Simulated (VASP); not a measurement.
Al2Cu:

```xyz
6
Lattice="-3.0335 3.0335 2.4385 3.0335 -3.0335 2.4385 3.0335 3.0335 -2.4385" Properties=species:S:1:pos:R:3 pbc="T T T"
Cu    0.0000    0.0000    1.2192
Cu    0.0000    0.0000    3.6578
Al    0.9592    2.0743    0.0000
Al   -0.9592    2.0743    2.4385
Al    2.0743    0.9592    2.4385
Al    3.9927    0.9592    0.0000
```

```yaml
Program: VASP 6.6.1
Task: relaxation of cell and atoms
Functional: PBEsol
Dispersion: D3(BJ)
Potentials_or_basis: VASP PAW PBE potentials, release 64 (Cu, Al)
Cutoff: 600 eV
k_mesh: 7 × 7 × 7
Occupations: fermi-dirac, width 0.05 eV
Spin: no spin polarisation
```

At the start: pressure -7.3 GPa; volume 14.96 Å³/atom.

Problem. How do energy, volume and symmetry change on relaxing?

Solution. Over 13 steps the energy falls by 24.7 meV/atom and the volume is 13.94 Å³/atom (-6.8 %); space group I4/mcm (No. 140, to 0.1 Å) before and after.

The path:
```tsv
step	energy change (eV)	largest force (eV/Å)	pressure (GPa)	volume (Å³)
1	0.0000	0.0662	-7.34	89.76
2	-0.1184	0.0182	3.96	81.14
3	-0.1479	0.0118	0.15	83.66
4	-0.1478	0.0128	-0.23	83.78
5	-0.1479	0.0132	-0.08	83.78
6	-0.1479	0.0132	-0.31	83.78
7	-0.1480	0.0103	-0.02	83.67
8	-0.1480	0.0101	-0.07	83.66
9	-0.1480	0.0095	-0.12	83.64
10	-0.1480	0.0085	0.11	83.60
11	-0.1480	0.0092	0.15	83.61
12	-0.1480	0.0095	0.09	83.63
13	-0.1480	0.0096	0.05	83.63
```

Final structure:
```yaml
crystal:
  lattice:
    - [-2.96021, 2.96021, 2.38598]
    - [2.96021, -2.96021, 2.38598]
    - [2.96021, 2.96021, -2.38598]
  atoms:
    - { symbol: Cu, position: [0.25000, 0.25000, 0.00000] }
    - { symbol: Cu, position: [0.75000, 0.75000, 0.00000] }
    - { symbol: Al, position: [0.34154, 0.15846, 0.50000] }
    - { symbol: Al, position: [0.84154, 0.34154, 0.18308] }
    - { symbol: Al, position: [0.65846, 0.84154, 0.50000] }
    - { symbol: Al, position: [0.15846, 0.65846, 0.81692] }
```

Caveat: the PAW data sets were made with another functional, which shifts forces and pressure a little.

Run time: the PBEsol+D3(BJ) cell relaxation behind this (6 atoms in its input) took 8.3 min of wall time on one MPI rank of Intel Xeon Platinum 8488C (Sapphire Rapids). Launch command: `mpirun -np 1 vasp_std > vasp.out`. The host was shared, so the time is rough.
